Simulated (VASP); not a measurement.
Input of a VASP 6.6.1 run:

Contents of INCAR:

```
PREC     = Accurate       # precision mode
ENCUT    = 520            # plane-wave cutoff, eV
EDIFF    = 1E-6           # SCF threshold, eV
ISMEAR   = 0              # smearing method
SIGMA    = 0.15           # smearing width, eV
LREAL    = F              # projectors in reciprocal space
LASPH    = T              # aspherical terms in the spheres
NELM     = 80             # most SCF steps
ALGO     = Normal         # electronic algorithm
ISIF     = 2              # what is computed and relaxed
LWAVE    = F              # write WAVECAR
LCHARG   = F              # write CHGCAR
GGA      = PE             # functional
NBANDS   = 24             # bands
```

File KPOINTS:

```
Automatic mesh
0
Gamma
  15 15 8
```

File POSCAR:

```
TaN
1.0
    2.9168996769      0.0000000000      0.0000000000
   -1.4584498385      2.5261092205      0.0000000000
    0.0000000000      0.0000000000      5.9142266377
Ta N
2 2
Direct
   -0.0270381303     -0.0197932851      0.0000000000
    0.0270381303      0.0197932851      0.5000000000
    0.3333333333      0.6666666667      0.2500000000
    0.6666666667      0.3333333333      0.7500000000
```

Potentials or basis: VASP PAW PBE potentials, release 64 (Ta_pv, N).

Run with:

```console
$ cat potpaw_PBE.64/Ta_pv/POTCAR potpaw_PBE.64/N/POTCAR > POTCAR
$ mpirun -np 1 vasp_std > vasp.out
```

Question: Predict the largest force.

Answer: 0.938 eV/Å.

Question: Predict the pressure.

Answer: 1.6 GPa.

Question: Predict the band gap on the k mesh.

Answer: Zero (bands 16 and 17 overlap by 0.94 eV).

Stress tensor (GPa, compression positive):
```
1.37 0.16 0.00
0.16 1.38 0.00
0.00 0.00 1.99
```

Caveat: the cell differs from its parent crystal (atoms displaced along several vibrational modes); spin-orbit coupling is left out, which moves the levels of the heavy elements.

Time and hardware: the PBE single point behind this (4 atoms in its input) took 6.8 min of wall time on one MPI rank of Intel Xeon Platinum 8488C (Sapphire Rapids). The host was shared with other jobs.
